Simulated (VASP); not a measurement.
# ScPd (R3m) in VASP: further runs, part 2 of 2

VASP 6.6.1. The steps go on from the part before.

## 3. Electric field gradients, LDA (shortest bond scaled by 0.58)

INCAR

```
PREC     = Accurate       # precision mode
ENCUT    = 470            # plane-wave cutoff, eV
EDIFF    = 1E-8           # SCF threshold, eV
ISMEAR   = -1             # smearing method
SIGMA    = 0.05           # smearing width, eV
LREAL    = F              # projectors in reciprocal space
LASPH    = T              # aspherical terms in the spheres
NELM     = 120            # most SCF steps
ALGO     = Normal         # electronic algorithm
ISIF     = 2              # what is computed and relaxed
LWAVE    = F              # write WAVECAR
LCHARG   = F              # write CHGCAR
GGA      = CA             # functional
LEFG     = T            
NBANDS   = 22             # bands
GGA_COMPAT= F
```

KPOINTS

```
Automatic mesh
0
Gamma
  9 9 9
```

POSCAR

```
ScPd
1.0
    3.2830000000      0.0000000000      0.0000000000
    0.0000000000      3.2830000000      0.0000000000
    0.0000000000      0.0000000000      3.2830000000
Sc Pd
1 1
Direct
    0.3950000000      0.3950000000      0.3950000000
    0.1050000000      0.1050000000      0.1050000000
```

Potentials or basis: VASP PAW LDA potentials, release 64 (Sc_sv, Pd_sv_GW).

On the command line:

```bash
> cat potpaw_LDA.64/Sc_sv/POTCAR potpaw_LDA.64/Pd_sv_GW/POTCAR > POTCAR
> mpirun -np 1 vasp_std > vasp.out
```

OUTCAR:

```text
PREC = Accurate
   ENCUT = 470
   EDIFF = 1E-8
   ISMEAR = -1
   LREAL = F
   LASPH = T
   NELM = 120
   ISIF = 2
   GGA = CA

 ion  position               nearest neighbor table
   1  0.395  0.395  0.395-   2 1.65   2 2.69   2 2.69   2 2.69
   2  0.105  0.105  0.105-   1 1.65   1 2.69   1 2.69   1 2.69

  LATTYP: Found a simple cubic cell.
 ALAT       =     3.2830000000

  Lattice vectors:

 A1 = (   3.2830000000,   0.0000000000,   0.0000000000)
 A2 = (   0.0000000000,   3.2830000000,   0.0000000000)
 A3 = (   0.0000000000,   0.0000000000,   3.2830000000)

Analysis of symmetry for initial positions (statically):
=====================================================================
 Subroutine PRICEL returns:
 Original cell was already a primitive cell.

 Routine SETGRP: Setting up the symmetry group for a
 simple cubic supercell.

 Subroutine GETGRP returns: Found  6 space group operations
 (whereof  6 operations were pure point group operations)
[... 786 lines left out ...]
      direct lattice vectors                 reciprocal lattice vectors
     3.283000000  0.000000000  0.000000000     0.304599452  0.000000000  0.000000000
     0.000000000  3.283000000  0.000000000     0.000000000  0.304599452  0.000000000
     0.000000000  0.000000000  3.283000000     0.000000000  0.000000000  0.304599452

 POSITION                                       TOTAL-FORCE (eV/Angst)
 -----------------------------------------------------------------------------------
      1.29679      1.29679      1.29679        19.104120     19.104120     19.104120
      0.34471      0.34471      0.34471       -19.104120    -19.104120    -19.104120
 -----------------------------------------------------------------------------------
    total drift:                                0.000075      0.000075      0.000076

  FREE ENERGIE OF THE ION-ELECTRON SYSTEM (eV)
  ---------------------------------------------------
  free  energy   TOTEN  =        -5.7506918411 eV

  energy  without entropy=       -5.7408944240  energy(sigma->0) =       -5.74579313

 Electric field gradients (V/A^2)
---------------------------------------------------------------------
 ion       V_xx      V_yy      V_zz      V_xy      V_xz      V_yz
---------------------------------------------------------------------
   1       0.000    -0.000     0.000    19.686    19.686    19.686
   2      -0.000    -0.000    -0.000    57.300    57.300    57.300
---------------------------------------------------------------------

 Electric field gradients after diagonalization (V/A^2)
 (convention: |V_zz| > |V_xx| > |V_yy|)
----------------------------------------------------------------------
 ion       V_xx      V_yy      V_zz     asymmetry (V_yy - V_xx)/ V_zz
----------------------------------------------------------------------
   1     -19.686   -19.686    39.373       0.000
   2     -57.300   -57.300   114.601       0.000
----------------------------------------------------------------------

           NMR quadrupolar parameters

 Cq : quadrupolar parameter    Cq=e*Q*V_zz/h
 eta: asymmetry parameters     (V_yy - V_xx)/ V_zz
 Q  : nuclear electric quadrupole moment in mb (millibarn)
----------------------------------------------------------------------
 ion       Cq(MHz)       eta       Q (mb)
----------------------------------------------------------------------
   1       0.095       0.000       1.000
   2       0.277       0.000       1.000
----------------------------------------------------------------------
```

OSZICAR:

```text
N       E                     dE             d eps       ncg     rms          rms(c)
DAV:   1     0.483257839216E+03    0.48326E+03   -0.14999E+04  3852   0.160E+03
DAV:   2     0.489150879739E+02   -0.43434E+03   -0.41398E+03  3764   0.712E+02
DAV:   3    -0.503876053524E+01   -0.53954E+02   -0.49668E+02  6066   0.218E+02
DAV:   4    -0.744502274327E+01   -0.24063E+01   -0.23871E+01  5432   0.564E+01
DAV:   5    -0.751133621178E+01   -0.66313E-01   -0.66302E-01  5998   0.970E+00    0.659E+01
DAV:   6    -0.639233142960E+01    0.11190E+01   -0.12329E+01  6064   0.728E+01    0.418E+01
DAV:   7    -0.609102055986E+01    0.30131E+00   -0.56288E+00  5692   0.534E+01    0.177E+01
DAV:   8    -0.574550742197E+01    0.34551E+00   -0.11224E+00  6066   0.236E+01    0.156E+00
DAV:   9    -0.575122416130E+01   -0.57167E-02   -0.72344E-02  4592   0.267E+00    0.510E-01
DAV:  10    -0.575070493985E+01    0.51922E-03   -0.64322E-03  7098   0.142E+00    0.145E-01
DAV:  11    -0.575068893988E+01    0.16000E-04   -0.10070E-03  7082   0.522E-01    0.481E-02
DAV:  12    -0.575069125420E+01   -0.23143E-05   -0.10518E-04  6528   0.173E-01    0.218E-02
DAV:  13    -0.575069173874E+01   -0.48454E-06   -0.48364E-06  5732   0.395E-02    0.591E-03
DAV:  14    -0.575069184311E+01   -0.10437E-06   -0.93134E-07  6784   0.145E-02    0.205E-03
DAV:  15    -0.575069184114E+01    0.19718E-08   -0.61754E-08  4636   0.589E-03
   1 F= -.57506918E+01 E0= -.57457931E+01  d E =-.979742E-02
```

Run time: 27 s. Hardware: 1 thread of Intel Xeon Platinum 8488C (Sapphire Rapids), shared host; peak memory 0.19 GiB.

What came out:

```yaml
Free_energy: -5.7507 eV
Pressure: 89.5 GPa
Largest_force: 33.089 eV/Å
Band_gap_on_the_k_mesh: zero (an odd number of electrons rules out a gap without spin polarisation)
Largest_electric_field_gradient_by_atom: Sc +39.4; Pd +114.6 V/Å²
```

Forces in eV/Å, atoms in the order of the input:
```
Sc   19.104  19.104  19.104
Pd  -19.104 -19.104 -19.104
```

Levels at points of the mesh, in eV from the Fermi level:
```csv
k point,band 12,band 13,band 14,band 15,band 16,band 17
"(0.00, 0.00, 0.00)",-5.39,-5.39,-4.54,0.54,0.54,3.76
```

Electric field gradients, principal values (V/Å²):
| atom | least | middle | greatest (by size) |
| --- | --- | --- | --- |
| 1 Sc | -19.686 | -19.686 | 39.373 |
| 2 Pd | -57.300 | -57.300 | 114.601 |

Caveat: the cell differs from its parent crystal (shortest bond scaled by 0.58); atoms lie so close that the PAW spheres overlap strongly, which falsifies energies and pressures; the cell stands under pressure; without QUAD_EFG the Cq values of the log hold for a quadrupole moment of 1 mb, not for the nuclei; forces of over 1 eV/Å act on the atoms, so gaps and moduli don't describe the material at rest.
